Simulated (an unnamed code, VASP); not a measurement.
CsEu: VASP beside the unnamed code

```
Cs Eu
1.0
     4.34990    0.00000    0.00000
    -2.17495    3.76712    0.00000
     0.00000    0.00000    7.80319
Cs Eu
1 1
Cartesian
  0.0000 0.0000 3.9016
  2.1749 1.2557 0.0000
```

Alike in both runs: task single point; functional PBE; k mesh 8 × 8 × 4; occupations fermi-dirac, width 0.1 eV; collinear spin.

```csv
,VASP,unnamed code
version,VASP 6.6.1,unnamed code
potentials or method,"VASP PAW PBE potentials, release 64 (Cs_sv, Eu), cutoff 520 eV","plane waves, PAW"
valence electrons in the cell,26,26
```

The unnamed code gave:

* net moment per atom (μB): 3.85
* size of the moment on the site where the two differ most (μB): 7.21

Which values does VASP return?

net moment per atom (μB): 3.85; size of the moment on the site where the two differ most (μB): 6.75.

Site moments also hang on the region over which each program counts them. The unnamed code's warnings: given moment on shells.

Neither program's run includes spin-orbit coupling.
